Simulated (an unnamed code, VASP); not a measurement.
# Two plane-wave programs on Sb

File INCAR:

```
SYSTEM = Sb
  PREC = Accurate
  ENCUT = 520
  EDIFF = 1E-6
  ISMEAR = 0
  SIGMA = 0.2
  LREAL = .FALSE.
  LASPH = .TRUE.
  NELM = 100
  ALGO = Normal
  ISIF = 2
  LWAVE = .FALSE.
  LCHARG = .FALSE.
  GGA = CA
  NBANDS = 12
```

KPOINTS

```
regular mesh
0
G
  9 9 9
  0 0 0
```

File POSCAR:

```
Sb
1.0
    2.1456002536      1.2387628840      3.6587425366
   -2.1456002536      1.2387628840      3.6587425366
    0.0000000000     -2.4775257680      3.6587425366
Sb
2
Direct
    0.2359371474      0.2359371474      0.2359371474
    0.7640628526      0.7640628526      0.7640628526
```

Input for the unnamed code:

```yaml
crystal:
  lattice:
    - [2.1456002536, 1.238762884, 3.6587425366]
    - [-2.1456002536, 1.238762884, 3.6587425366]
    - [0.0, -2.477525768, 3.6587425366]
  atoms:
    - { symbol: Sb, position: [0.2359371474, 0.2359371474, 0.2359371474] }
    - { symbol: Sb, position: [0.7640628526, 0.7640628526, 0.7640628526] }
hamiltonian:
  xc: lda
  pseudopotentials:
    kind: paw
    paw:
      Sb: "pseudopotentials/Sb.paw"
basis:
  ecutwfc: 420
  fft_grid_basis: typed
kpoints:
  mp_grid: { grid: [9, 9, 9], shift: [0, 0, 0] }
magnetization:
  spin_polarized: false
scf:
  occupations: { method: gaussian, width: 0.2 }
  lower_state_search: "off"
output:
  stress: true
  write_density: true
  write_potential: true
  elf: true
  volumetric_format: npy
```

Alike in both runs: task single point; functional LDA; k mesh 9 × 9 × 9; occupations gaussian, width 0.2 eV; no spin polarisation.

|  | VASP | unnamed code |
| --- | --- | --- |
| version | VASP 6.6.1 | unnamed code |
| potentials or method | VASP PAW LDA potentials, release 64 (Sb), cutoff 520 eV | plane waves (420 eV) with PAW, scalar-relativistic |
| valence electrons in the cell | 10 | 30 |

|  | VASP | unnamed code | unnamed code less VASP |
| --- | --- | --- | --- |
| pressure (GPa) | 0.3 | 0.0 | -0.29 |
| traceless stress, the component that is largest in VASP (GPa) | -0.07 | -0.01 | +0.056 |

LDA's correlation is that of Perdew and Zunger in VASP and of Perdew and Wang (1992) in the unnamed code. VASP's potentials hold 10 valence electrons a cell and the unnamed code's 30, so a difference there can come from the potentials and not from the codes.

Spin-orbit coupling is off throughout.

Time and hardware:

- unnamed code: 5.7 s of wall time on 2 threads of an Intel Xeon Platinum 8259CL (Skylake/Cascade Lake), started by `dft run input.yaml --threads 2 --pin off --max-ram 5120MiB --backend cpu --events-out ev --progress --plain --runs-dir out`.

Each run was timed once on a shared host, so it is rough. A run may also have computed things that aren't shown. The unnamed code was a development build. These times show the scale of the cost.
